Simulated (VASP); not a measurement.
**Ti36H (a cell with a defect): single point with PBE**

Ti36H (a cell with a defect):

```
CELL_PARAMETERS angstrom
8.81807 0.00000 0.00000
-4.40904 7.63667 0.00000
0.00000 0.00000 9.29704
ATOMIC_POSITIONS crystal
Ti 0.11182 0.22149 0.12548
Ti 0.21752 0.10164 0.37501
Ti 0.10741 0.21866 0.62555
Ti 0.22290 0.11005 0.87577
Ti 0.11087 0.55471 0.12457
Ti 0.22094 0.44612 0.37523
Ti 0.10956 0.55401 0.62584
Ti 0.22235 0.44348 0.87531
Ti 0.11108 0.88571 0.12381
Ti 0.22222 0.77643 0.37422
Ti 0.11011 0.88516 0.62694
Ti 0.22305 0.77582 0.87378
Ti 0.44460 0.22320 0.12626
Ti 0.55707 0.11043 0.37416
Ti 0.44604 0.21878 0.62470
Ti 0.55571 0.11167 0.87676
Ti 0.44505 0.55583 0.12499
Ti 0.56040 0.44827 0.37612
Ti 0.44844 0.56442 0.62599
Ti 0.55461 0.44345 0.87478
Ti 0.44405 0.88885 0.12603
Ti 0.55721 0.78055 0.37382
Ti 0.44655 0.88997 0.62709
Ti 0.55823 0.78037 0.87700
Ti 0.77827 0.22176 0.12596
Ti 0.88827 0.11161 0.37489
Ti 0.77747 0.22128 0.62763
Ti 0.88908 0.11092 0.87638
Ti 0.77719 0.55464 0.12422
Ti 0.88841 0.44462 0.37341
Ti 0.77961 0.55559 0.62681
Ti 0.88928 0.44430 0.87493
Ti 0.77968 0.88958 0.12725
Ti 0.88996 0.77638 0.37399
Ti 0.77834 0.88918 0.62666
Ti 0.88848 0.77742 0.87492
H 0.33346 0.33263 0.50048
```

| Quantity | Value |
| --- | --- |
| Program | VASP 6.6.1 |
| Task | single point |
| Functional | PBE |
| Potentials or basis | VASP PAW PBE potentials, release 64 (Ti_sv, H) |
| Cutoff | 520 eV |
| k mesh | 3 × 3 × 3 |
| Occupations | methfessel-paxton, width 0.1 eV |
| Spin | no spin polarisation |

```yaml
Pressure: -0.1 GPa
Largest_force: 0.109 eV/Å
Band_gap_on_the_k_mesh: zero (an odd number of electrons rules out a gap without spin polarisation)
```

Forces on the atoms (eV/Å):
```
Ti  -0.011  0.013  0.011
Ti   0.011  0.086  0.013
Ti  -0.018  0.019  0.008
Ti   0.006  0.018 -0.014
Ti   0.043  0.001  0.001
Ti  -0.022 -0.013  0.005
Ti   0.020  0.005 -0.028
Ti   0.008  0.013 -0.011
Ti  -0.004  0.045  0.005
Ti  -0.011 -0.005  0.028
Ti  -0.012  0.052 -0.032
Ti   0.000 -0.002  0.023
Ti   0.007  0.001 -0.004
Ti  -0.015  0.013  0.044
Ti   0.023  0.004  0.013
Ti  -0.031  0.008 -0.014
Ti   0.000 -0.017  0.009
Ti   0.028 -0.036 -0.010
Ti   0.002 -0.106 -0.025
Ti   0.006  0.002 -0.001
Ti  -0.023 -0.004 -0.016
Ti  -0.007 -0.048  0.047
Ti  -0.011  0.000 -0.038
Ti  -0.008 -0.038  0.002
Ti   0.006 -0.003 -0.007
Ti   0.014  0.006  0.029
Ti  -0.005  0.008 -0.055
Ti   0.036 -0.010  0.006
Ti  -0.027  0.011 -0.001
Ti   0.015 -0.014  0.057
Ti  -0.008 -0.008 -0.035
Ti   0.011  0.001  0.006
Ti   0.012 -0.006 -0.028
Ti  -0.015  0.000  0.041
Ti   0.008 -0.005 -0.036
Ti  -0.024  0.002  0.011
H   -0.004  0.007 -0.002
```

Stress tensor (GPa, compression positive):
```
-0.05  0.00  0.00
 0.00 -0.03 -0.02
 0.00 -0.02 -0.16
```

Levels at points of the mesh, in eV from the Fermi level:
```tsv
k point	band 213	band 214	band 215	band 216	band 217	band 218	band 219	band 220
(0.00, 0.00, 0.00)	-0.20	-0.20	-0.19	-0.19	0.06	0.14	0.21	0.23
```

It took 17 min on 1 × NVIDIA H100 80GB with 1 thread of AMD EPYC 7R13 Processor (Zen 3), with other jobs on the host, peak memory 2.4 GiB.
